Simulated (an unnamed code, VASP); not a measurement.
Given: the input of a run of the unnamed code on KReSe2.

Contents of input.yaml:

```yaml
crystal:
  lattice:
    - [1.9507150451, 1.1262458572, 7.0818399967]
    - [-1.9507150451, 1.1262458572, 7.0818399967]
    - [0.0, -2.2524917143, 7.0818399967]
  atoms:
    - { symbol: K, position: [0.5, 0.5, 0.5] }
    - { symbol: Re, position: [0.0, 0.0, 0.0] }
    - { symbol: Se, position: [0.2667, 0.2667, 0.2667] }
    - { symbol: Se, position: [0.7333, 0.7333, 0.7333] }
hamiltonian:
  xc: pbe
  pseudopotentials: { kind: paw }
kpoints:
  mp_grid: { grid: [8, 8, 8] }
scf:
  occupations: { method: fermi_dirac, width: 0.05 }
output:
  forces: true
  stress: true
  eigenvalues: true
```

Potentials or basis: unnamed-code PAW.

Command:

```bash
$ dft run input.yaml --threads 2 --pin off --max-ram 5120MiB --backend cpu --events-out ev --progress --plain --runs-dir out
```

Problem. Translate it to VASP 6.6.1. Potentials there: VASP PAW PBE potentials, release 64 (K_sv, Re, Se).

Solution. As run (the cutoff follows the program's own potentials):

Contents of INCAR:

```
SYSTEM = KReSe2
  PREC = Accurate
  ENCUT = 520
  EDIFF = 1E-7
  ISMEAR = -1
  SIGMA = 0.05
  LREAL = .False.
  LASPH = .True.
  NELM = 80
  ALGO = Normal
  ISIF = 2
  LWAVE = .False.
  LCHARG = .False.
  GGA = PE
  NBANDS = 22
```

File KPOINTS:

```
Automatic mesh
0
Gamma
  8 8 8
  0 0 0
```

The input POSCAR:

```
KReSe2
1.0
    1.9507150451      1.1262458572      7.0818399967
   -1.9507150451      1.1262458572      7.0818399967
    0.0000000000     -2.2524917143      7.0818399967
K Re Se
1 1 2
Direct
    0.5000000000      0.5000000000      0.5000000000
    0.0000000000      0.0000000000      0.0000000000
    0.2667000000      0.2667000000      0.2667000000
    0.7333000000      0.7333000000      0.7333000000
```

Potentials or basis: VASP PAW PBE potentials, release 64 (K_sv, Re, Se).

Command:

```sh
$ cat potpaw_PBE.64/K_sv/POTCAR potpaw_PBE.64/Re/POTCAR potpaw_PBE.64/Se/POTCAR > POTCAR
$ mpirun -np 1 vasp_std > vasp.out
```

Both were run:

|  | VASP | unnamed code | unnamed code less VASP |
| --- | --- | --- | --- |
| gap on the k mesh at the Fermi level (eV) | none | none | - |
| pressure (GPa) | -3.4 | -3.5 | -0.11 |
| traceless stress, the component that is largest in VASP (GPa) | -0.20 | -0.20 | -0.002 |
| rms of the force components (eV/Å) | 0.718 | 0.714 | -0.0047 |

Atom by atom the forces differ by 0.005 eV/Å (rms over components). A gap of «none» marks a metal or a gap that the smearing closes. VASP's potentials hold 28 valence electrons a cell and the unnamed code's 56, so a difference there can come from the potentials and not from the codes.

Neither program's run includes spin-orbit coupling.

How long it took:

|  | unnamed code | VASP |
| --- | --- | --- |
| wall time | 5.4 s | not given |
| run on | 2 threads | 1 core |
| processor | Arm Neoverse V2 | Intel Xeon 8259CL |
| launch command | `dft run input.yaml --threads 2 --pin off --max-ram 5120MiB --backend cpu --events-out ev --progress --plain --runs-dir out` | `mpirun -np 1 vasp_std > vasp.out` |

Each time is that of a single run on a shared host, so it is rough. A time includes anything else that the run computed. The unnamed code was a development build.
